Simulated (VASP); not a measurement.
# CuI (F-43m) in VASP: settings compared, part 2 of 2

VASP 6.6.1.

**3. Band structure, r2SCAN, non-collinear spin, zero start, spin-orbit coupling**

File INCAR:

```
SYSTEM = CuI
ALGO = Normal
EDIFF = 1E-6
EFERMI = MIDGAP
ENCUT = 590
GGA_COMPAT = .False.
ISMEAR = 0
KPAR = 2
LASPH = .True.
LCHARG = .False.
LMAXMIX = 4
LMIXTAU = .True.
LORBIT = 11
LREAL = .False.
LSORBIT = .True.
LWAVE = .False.
MAGMOM = 0 0 0 0 0 0
METAGGA = R2SCAN
NBANDS = 62
NELM = 200
PREC = Accurate
SIGMA = 0.03
```

File KPOINTS:

```
Automatic mesh
0
Gamma
  10 10 10
  0 0 0
```

File KPOINTS_OPT:

```
path GXWKGLUWLK,UX
32
line-mode
reciprocal
 0.0000000000  0.0000000000  0.0000000000  G
 0.5000000000  0.0000000000  0.5000000000  X

 0.5000000000  0.0000000000  0.5000000000  X
 0.5000000000  0.2500000000  0.7500000000  W

 0.5000000000  0.2500000000  0.7500000000  W
 0.3750000000  0.3750000000  0.7500000000  K

 0.3750000000  0.3750000000  0.7500000000  K
 0.0000000000  0.0000000000  0.0000000000  G

 0.0000000000  0.0000000000  0.0000000000  G
 0.5000000000  0.5000000000  0.5000000000  L

 0.5000000000  0.5000000000  0.5000000000  L
 0.6250000000  0.2500000000  0.6250000000  U

 0.6250000000  0.2500000000  0.6250000000  U
 0.5000000000  0.2500000000  0.7500000000  W

 0.5000000000  0.2500000000  0.7500000000  W
 0.5000000000  0.5000000000  0.5000000000  L

 0.5000000000  0.5000000000  0.5000000000  L
 0.3750000000  0.3750000000  0.7500000000  K

 0.6250000000  0.2500000000  0.6250000000  U
 0.5000000000  0.0000000000  0.5000000000  X
```

File POSCAR:

```
CuI
1.0
    0.0000000000      3.0315000000      3.0315000000
    3.0315000000      0.0000000000      3.0315000000
    3.0315000000      3.0315000000      0.0000000000
I Cu
1 1
Direct
    0.0000000000      0.0000000000      0.0000000000
    0.7500000000      0.7500000000      0.7500000000
```

Potentials or basis: VASP PAW PBE potentials, release 64 (I, Cu).

The run is started by

```bash
cat potpaw_PBE.64/I/POTCAR potpaw_PBE.64/Cu/POTCAR > POTCAR
mpirun -np 2 vasp_ncl > vasp.out
```

OUTCAR:

```text
SYSTEM = CuI
   EDIFF = 1E-6
   EFERMI = MIDGAP
   ENCUT = 590
   ISMEAR = 0
   LASPH = .True.
   LORBIT = 11
   LREAL = .False.
   LSORBIT = .True.
   METAGGA = R2SCAN
   NELM = 200
   PREC = Accurate

 ion  position               nearest neighbor table
   1  0.000  0.000  0.000-   2 2.63   2 2.63   2 2.63   2 2.63
   2  0.750  0.750  0.750-   1 2.63   1 2.63   1 2.63   1 2.63

  LATTYP: Found a face centered cubic cell.
 ALAT       =     6.0630000000

  Lattice vectors:

 A1 = (   0.0000000000,   3.0315000000,   3.0315000000)
 A2 = (   3.0315000000,   0.0000000000,   3.0315000000)
 A3 = (   3.0315000000,   3.0315000000,   0.0000000000)

Analysis of symmetry for initial positions (statically):
=====================================================================
 Subroutine PRICEL returns:
 Original cell was already a primitive cell.

 Routine SETGRP: Setting up the symmetry group for a
 face centered cubic supercell.

 Subroutine GETGRP returns: Found 24 space group operations
 (whereof 24 operations were pure point group operations)
 out of a pool of 48 trial point group operations.

The static configuration has the point symmetry T_d .

Analysis of symmetry for dynamics (positions and initial velocities):
=====================================================================
 Subroutine PRICEL returns:
 Original cell was already a primitive cell.

 Routine SETGRP: Setting up the symmetry group for a
 face centered cubic supercell.

 Subroutine GETGRP returns: Found 24 space group operations
 (whereof 24 operations were pure point group operations)
 out of a pool of 48 trial point group operations.

The dynamic configuration has the point symmetry T_d .

Analysis of structural, dynamic, and magnetic symmetry:
=====================================================================
 Subroutine PRICEL returns:
 Original cell was already a primitive cell.

 Routine SETGRP: Setting up the symmetry group for a
 face centered cubic supercell.

 Subroutine GETGRP returns: Found 24 space group operations
 (whereof 24 operations were pure point group operations)
 out of a pool of 48 trial point group operations.

The overall configuration has the point symmetry T_d .

 Subroutine INISYM returns: Found 24 space group operations
 (whereof 24 operations are pure point group operations),
 and found     1 'primitive' translations

----------------------------------------------------------------------------------------

                                     Primitive cell

  volume of cell :      55.7189

  direct lattice vectors                    reciprocal lattice vectors
     0.000000000  3.031500000  3.031500000    -0.164934851  0.164934851  0.164934851
     3.031500000  0.000000000  3.031500000     0.164934851 -0.164934851  0.164934851
     3.031500000  3.031500000  0.000000000     0.164934851  0.164934851 -0.164934851

  length of vectors
     4.287188414  4.287188414  4.287188414     0.285675541  0.285675541  0.285675541

  position of ions in fractional coordinates (direct lattice)
     0.000000000  0.000000000  0.000000000
     0.750000000  0.750000000  0.750000000
[... 136 lines left out ...]

 E-fermi :   5.1383     XC(G=0):  -9.4502

 val. band max:        4.4035682072   @ k =   0.0000   0.0000   0.0000
 cond. band min:       5.8729864836   @ k =   0.0000   0.0000   0.0000
 fundamental gap:      1.4694182764
 Fermi energy:         5.1382773454

 k-point     1 :       0.0000    0.0000    0.0000
  band No.  band energies     occupation
      1     -10.2600      1.00000
      2     -10.2600      1.00000
      3       0.0430      1.00000
      4       0.0430      1.00000
      5       0.6169      1.00000
      6       0.6169      1.00000
[... 781 lines left out ...]
     29      13.7771      0.00000
     30      13.7976      0.00000

 [... further k-points ...]

 [bands above 30 left out]

------------------------ aborting loop because EDIFF is reached ----------------------------------------

  FORCE on cell =-STRESS in cart. coord.  units (eV):
  Direction    XX          YY          ZZ          XY          YZ          ZX
  --------------------------------------------------------------------------------------
  -------------------------------------------------------------------------------------
  Total       -0.2855374     -0.2855374     -0.2855374      0.0000000      0.0000000     -0.0000000
  in kB       -8.2105245     -8.2105245     -8.2105245      0.0000000      0.0000000     -0.0000000
  external PRESSURE =      -8.2105245 kB  Pullay stress =       0.0000000 kB

 VOLUME and BASIS-vectors are now :
 -----------------------------------------------------------------------------
  energy-cutoff  :      590.00
  volume of cell :       55.72
      direct lattice vectors                 reciprocal lattice vectors
     0.000000000  3.031500000  3.031500000    -0.164934851  0.164934851  0.164934851
     3.031500000  0.000000000  3.031500000     0.164934851 -0.164934851  0.164934851
     3.031500000  3.031500000  0.000000000     0.164934851  0.164934851 -0.164934851

 POSITION                                       TOTAL-FORCE (eV/Angst)
 -----------------------------------------------------------------------------------
      0.00000      0.00000      0.00000        -0.000000     -0.000000     -0.000000
      4.54725      4.54725      4.54725         0.000000      0.000000      0.000000
 -----------------------------------------------------------------------------------
    total drift:                                0.000000      0.000000      0.000000

  FREE ENERGIE OF THE ION-ELECTRON SYSTEM (eV)
  ---------------------------------------------------
  free  energy   TOTEN  =       -35.9150951102 eV

  energy  without entropy=      -35.9150951102  energy(sigma->0) =      -35.91509511

 Spin-Orbit-Coupling matrix elements

 Ion:    1  E_soc:     -0.2350170
 l=   1
     0.0000000    -0.0390314    -0.0390314
    -0.0390314     0.0000000    -0.0390314
    -0.0390314    -0.0390314     0.0000000
 l=   2
     0.0000000    -0.0000468     0.0000000    -0.0000468    -0.0000913
    -0.0000468     0.0000000    -0.0000684    -0.0000468    -0.0000228
     0.0000000    -0.0000684     0.0000000    -0.0000684     0.0000000
    -0.0000468    -0.0000468    -0.0000684     0.0000000    -0.0000228
    -0.0000913    -0.0000228     0.0000000    -0.0000228     0.0000000
 l=   3
     0.0000000     0.0000000     0.0000000     0.0000000     0.0000000     0.0000000     0.0000000
     0.0000000     0.0000000     0.0000000     0.0000000     0.0000000     0.0000000     0.0000000
     0.0000000     0.0000000     0.0000000     0.0000000     0.0000000     0.0000000     0.0000000
     0.0000000     0.0000000     0.0000000     0.0000000     0.0000000     0.0000000     0.0000000
     0.0000000     0.0000000     0.0000000     0.0000000     0.0000000     0.0000000     0.0000000
     0.0000000     0.0000000     0.0000000     0.0000000     0.0000000     0.0000000     0.0000000
     0.0000000     0.0000000     0.0000000     0.0000000     0.0000000     0.0000000     0.0000000

 Ion:    2  E_soc:     -0.0096041
 l=   1
     0.0000000    -0.0003443    -0.0003443
    -0.0003443     0.0000000    -0.0003443
    -0.0003443    -0.0003443     0.0000000
 l=   2
     0.0000000    -0.0002595     0.0000000    -0.0002595    -0.0009968
    -0.0002595     0.0000000    -0.0007476    -0.0002595    -0.0002492
     0.0000000    -0.0007476     0.0000000    -0.0007476     0.0000000
    -0.0002595    -0.0002595    -0.0007476     0.0000000    -0.0002492
    -0.0009968    -0.0002492     0.0000000    -0.0002492     0.0000000
 l=   3
     0.0000000     0.0000000     0.0000000     0.0000000     0.0000000     0.0000000     0.0000000
     0.0000000     0.0000000     0.0000000     0.0000000     0.0000000     0.0000000     0.0000000
     0.0000000     0.0000000     0.0000000     0.0000000     0.0000000     0.0000000     0.0000000
     0.0000000     0.0000000     0.0000000     0.0000000     0.0000000     0.0000000     0.0000000
     0.0000000     0.0000000     0.0000000     0.0000000     0.0000000     0.0000000     0.0000000
     0.0000000     0.0000000     0.0000000     0.0000000     0.0000000     0.0000000     0.0000000
     0.0000000     0.0000000     0.0000000     0.0000000     0.0000000     0.0000000     0.0000000

 total charge

# of ion       s       p       d       tot
------------------------------------------
    1        1.492   2.811   0.053   4.356
    2        0.318   0.266   9.364   9.949
--------------------------------------------------
tot          1.810   3.077   9.417  14.304

 magnetization (x)

# of ion       s       p       d       tot
------------------------------------------
    1       -0.000  -0.000   0.000  -0.000
    2        0.000   0.000   0.000   0.000
--------------------------------------------------
tot          0.000   0.000   0.000   0.000

 magnetization (y)

# of ion       s       p       d       tot
------------------------------------------
    1        0.000  -0.000   0.000  -0.000
    2       -0.000   0.000   0.000   0.000
--------------------------------------------------
tot         -0.000   0.000   0.000  -0.000

 magnetization (z)

# of ion       s       p       d       tot
------------------------------------------
    1        0.000  -0.000  -0.000  -0.000
    2       -0.000   0.000   0.000   0.000
--------------------------------------------------
tot         -0.000   0.000   0.000  -0.000
```

Run time: 47 min. Hardware: 2 MPI ranks of Intel Xeon 6975P-C (Granite Rapids), shared host; peak memory 0.94 GiB.

What came out:

- Free energy: -35.9151 eV
- Pressure: -0.8 GPa
- Net moment: 0.00 μB per cell
- Valence electrons inside the program's atomic spheres: I 4.36; Cu 9.95

Moments on the atoms (μB; x, y, z):
```
I   0.00 0.00 0.00
Cu  0.00 0.00 0.00
```

Caveat: the PAW data sets were made with another functional, which shifts forces and pressure a little.

**4. Elastic constants, PBEsol**

File INCAR:

```
ALGO = Normal
EDIFF = 1E-8
ENCUT = 600
GGA = PS
IBRION = 6
ISIF = 3
ISMEAR = -1
LASPH = True
LCHARG = False
LREAL = False
LWAVE = False
NELM = 100
NFREE = 2
NSW = 1
POTIM = 0.015
PREC = Accurate
SIGMA = 0.05
```

File KPOINTS:

```
k-points
0
Gamma
  6 6 6
```

POSCAR is that of step 3.

The run is started by

```bash
cat potpaw_PBE.64/I/POTCAR potpaw_PBE.64/Cu/POTCAR > POTCAR
mpirun -np 1 vasp_std > vasp.out
```

Run time: 25 min. Hardware: 1 thread of Intel Xeon 8259CL, shared host; peak memory 0.26 GiB.

It converged, with:

```
Elastic constants C11, C12, C44                         : 49, 29, 23 GPa
Voigt bulk modulus                                      : 36 GPa
Highest phonon frequency at Γ, LO-TO splitting left out : 121 cm⁻¹
```

Phonon frequencies in cm⁻¹ (negative: imaginary):
| q point | frequencies |
| --- | --- |
| (0.000, 0.000, 0.000) | 0 0 0 121 121 121 |

Elastic tensor in Voigt notation (GPa, in the Cartesian axes of the cell as first typed):
```
49 29 29  0  0  0
29 49 29  0  0  0
29 29 49  0  0  0
 0  0  0 23  0  0
 0  0  0  0 23  0
 0  0  0  0  0 23
```

Clamped-ion elastic tensor (GPa):
```
49 29 29  0  0  0
29 49 29  0  0  0
29 29 49  0  0  0
 0  0  0 32  0  0
 0  0  0  0 32  0
 0  0  0  0  0 32
```

Note on the elastic constants: the cell is under a tension of 2.5 GPa (a pressure of −2.5 GPa), the mean of the first three numbers on the first "in kB" line of OUTCAR. That line isn't among those quoted here. By the convention of its IBRION = 6 tables, VASP leaves the pressure out of the nine constants of the upper-left block (C11, C12, …, C33). The slopes of stress against strain, which give the moduli and decide stability, include it. So 2.5 GPa was taken from those nine, and the others, such as C44, are unchanged. That makes C11 49 GPa in place of 51, and the Voigt bulk modulus 36 GPa in place of 38.

Caveat: the cell is under stress, which shifts elastic constants; the PAW data sets were made with another functional, which shifts forces and pressure a little; spin-orbit coupling is left out, which moves the levels of the heavy elements.

**5. Dielectric tensor, PBE+U**

File INCAR:

```
  PREC = Accurate
  ENCUT = 520
  EDIFF = 1E-8
  ISMEAR = 0
  SIGMA = 0.01
  LREAL = False
  LASPH = True
  NELM = 150
  ALGO = Normal
  ISIF = 2
  LWAVE = False
  LCHARG = False
  LMAXMIX = 4
  LDAU = True
  LDAUTYPE = 2
  LDAUL = -1 2
  LDAUU = 0 6.2
  LDAUJ = 0 0
  LDAUPRINT = 1
  GGA = PE
  LEPSILON = True
```

File KPOINTS:

```
Automatic mesh
0
Gamma
  8 8 8
```

POSCAR is that of step 4.

Potentials or basis: VASP PAW PBE potentials, release 64 (I, Cu).

The run is started by

```bash
cat potpaw_PBE.64/I/POTCAR potpaw_PBE.64/Cu/POTCAR > POTCAR
mpirun -np 1 vasp_std > vasp.out
```

OUTCAR:

```text
PREC = Accurate
   ENCUT = 520
   EDIFF = 1E-8
   ISMEAR = 0
   LREAL = False
   LASPH = True
   NELM = 150
   ISIF = 2
   GGA = PE
   LEPSILON = True

 ion  position               nearest neighbor table
   1  0.000  0.000  0.000-   2 2.63   2 2.63   2 2.63   2 2.63
   2  0.750  0.750  0.750-   1 2.63   1 2.63   1 2.63   1 2.63

  LATTYP: Found a face centered cubic cell.
 ALAT       =     6.0630000000

  Lattice vectors:

 A1 = (   0.0000000000,   3.0315000000,   3.0315000000)
 A2 = (   3.0315000000,   0.0000000000,   3.0315000000)
 A3 = (   3.0315000000,   3.0315000000,   0.0000000000)

Analysis of symmetry for initial positions (statically):
=====================================================================
 Subroutine PRICEL returns:
 Original cell was already a primitive cell.

 Routine SETGRP: Setting up the symmetry group for a
 face centered cubic supercell.

 Subroutine GETGRP returns: Found 24 space group operations
 (whereof 24 operations were pure point group operations)
 out of a pool of 48 trial point group operations.

The static configuration has the point symmetry T_d .

Analysis of symmetry for dynamics (positions and initial velocities):
[... 637 lines left out ...]
  ---------------------------------------------------
  free energy    TOTEN  =        -0.72174729 eV

  energy without entropy =       -0.72174729

------------------------ aborting loop because EDIFF is reached ----------------------------------------

 PIEZOELECTRIC TENSOR FIELD DIRECTION 3  (e Angst)
 -----------------------------------------------------------------------------
    -0.00210 -1.04270  0.00000           ( -0.00000  0.07811  0.00000)
    -1.04270 -0.00210  0.00000           (  0.07811 -0.00000  0.00000)
     0.00000  0.00000  0.00013           (  0.00000  0.00000 -0.00001)

 PIEZOELECTRIC TENSOR FIELD DIRECTION 3  (C/m^2)
 -----------------------------------------------------------------------------
    -0.00060 -0.29982  0.00000
    -0.29982 -0.00060  0.00000
     0.00000  0.00000  0.00004

 MACROSCOPIC STATIC DIELECTRIC TENSOR (including local field effects in DFT)
 ------------------------------------------------------
           5.314379     0.000000    -0.000000
           0.000000     5.314379     0.000000
           0.000000     0.000000     5.314379
 ------------------------------------------------------

 PIEZOELECTRIC TENSOR (including local field effects)  for field in x, y, z        (e  Angst)
          XX          YY          ZZ          XY          YZ          ZX
  --------------------------------------------------------------------------------
  x     0.00000    -0.00000     0.00000    -0.00000    -1.06866     0.00000
  y     0.00000     0.00000     0.00000     0.00000    -0.00000    -1.06866
  z    -0.00000    -0.00000     0.00000    -1.06866     0.00000    -0.00000

 PIEZOELECTRIC TENSOR (including local field effects)  for field in x, y, z        (C/m^2)
          XX          YY          ZZ          XY          YZ          ZX
  --------------------------------------------------------------------------------
  x     0.00000    -0.00000     0.00000    -0.00000    -0.30729     0.00000
  y     0.00000     0.00000     0.00000     0.00000    -0.00000    -0.30729
  z    -0.00000    -0.00000     0.00000    -0.30729     0.00000    -0.00000

 BORN EFFECTIVE CHARGES (including local field effects) (in |e|, cummulative output)
 ---------------------------------------------------------------------------------
 ion    1
    1    -1.08820     0.00000     0.00000
    2     0.00000    -1.08820    -0.00000
    3    -0.00000     0.00000    -1.08820
 ion    2
    1     1.08820     0.00000    -0.00000
    2    -0.00000     1.08820     0.00000
    3     0.00000    -0.00000     1.08820
```

OSZICAR:

```text
N       E                     dE             d eps       ncg     rms          rms(c)
DAV:   1     0.100335006224E+03    0.10034E+03   -0.77686E+03   754   0.147E+03
DAV:   2     0.372513422288E+01   -0.96610E+02   -0.92561E+02   759   0.271E+02
DAV:   3    -0.375045409517E+01   -0.74756E+01   -0.73873E+01  1022   0.833E+01
[... 11 lines left out ...]
RMM:   8    -0.721763880983E+00   -0.47638E-03    0.22777E-06  3840   0.310E-02    0.663E-03
RMM:   9    -0.721790041503E+00   -0.26161E-04   -0.65584E-06  4093   0.152E-02    0.222E-03
RMM:  10    -0.721741834886E+00    0.48207E-04   -0.13799E-06  4258   0.532E-03    0.105E-03
RMM:  11    -0.721742738223E+00   -0.90334E-06   -0.55706E-07  4282   0.173E-03    0.177E-04
RMM:  12    -0.721746089951E+00   -0.33517E-05    0.58045E-08  4403   0.603E-04    0.834E-05
RMM:  13    -0.721746929620E+00   -0.83967E-06   -0.44704E-08  4206   0.229E-04    0.849E-05
RMM:  14    -0.721747292678E+00   -0.36306E-06    0.83170E-09  3355   0.120E-04    0.559E-06
```

It took 5.2 min on 1 thread of Intel Xeon Platinum 8259CL at 2.50GHz (Skylake/Cascade Lake), shared host; peak memory 0.34 GiB.

What came out:

- Band gap on the k mesh: 2.08 eV
- Electronic dielectric tensor (diagonal): 5.31
- Born charges (mean of the diagonal): I -1.09; Cu +1.09 e

Electronic dielectric tensor:
```
5.31 0.00 0.00
0.00 5.31 0.00
0.00 0.00 5.31
```

Born effective charge tensors (e):
atom 1, I
```
-1.09  0.00  0.00
 0.00 -1.09  0.00
 0.00  0.00 -1.09
```
atom 2, Cu
```
1.09 0.00 0.00
0.00 1.09 0.00
0.00 0.00 1.09
```

Eigenvalues of the final occupation matrices:
| site | spin | trace | eigenvalues |
| --- | --- | --- | --- |
| site 2 d | 1 | 4.77 | 0.95 0.95 0.96 0.96 0.96 |
| site 2 d | 2 | 4.77 | 0.95 0.95 0.96 0.96 0.96 |

Caveat: spin-orbit coupling is left out, which moves the levels of the heavy elements.

**6. The runs side by side**

| task | level | spin | U | k mesh | cutoff (eV) | smearing | tolerance level | purpose | route | dipole correction | ions in elastic constants | pressure (GPa) | moment (μB) |
| --- | --- | --- | --- | --- | --- | --- | --- | --- | --- | --- | --- | --- | --- |
| band structure | r2SCAN | non-collinear, zero start, SOC | - | 5 × 5 × 5 | 340 | gaussian 0.03 eV | standard | bands | KPOINTS_OPT | - | - | -0.4 | 0.00 |
| band structure | r2SCAN | non-collinear, zero start, SOC | - | 10 × 10 × 10 | 590 | gaussian 0.03 eV | standard | bands | KPOINTS_OPT | - | - | -0.8 | 0.00 |
| elastic constants | PBEsol | off | - | 6 × 6 × 6 | 600 | fermi-dirac 0.05 eV | - | - | - | no | relaxed | - | - |
| dielectric tensor | PBE+U | off | Cu d U = 6.2 eV | 8 × 8 × 8 | 520 | gaussian 0.01 eV | - | - | - | no | - | - | - |

Alike in all rows: potentials or basis VASP PAW PBE potentials, release 64 (I, Cu); cell as given.

Caveats: the PAW data sets were made with another functional, which shifts forces and pressure a little (at least some runs); spin-orbit coupling is left out, which moves the levels of the heavy elements (at least some runs); the cutoff is under 1.25 times the usual one of these potentials, so pressure, stress and relaxed cells hold a basis-set (Pulay) error (at least some runs); the cell is under stress, which shifts elastic constants (at least some runs).

Total energies depend on the potentials used, so only differences within one code and one set of settings carry meaning.
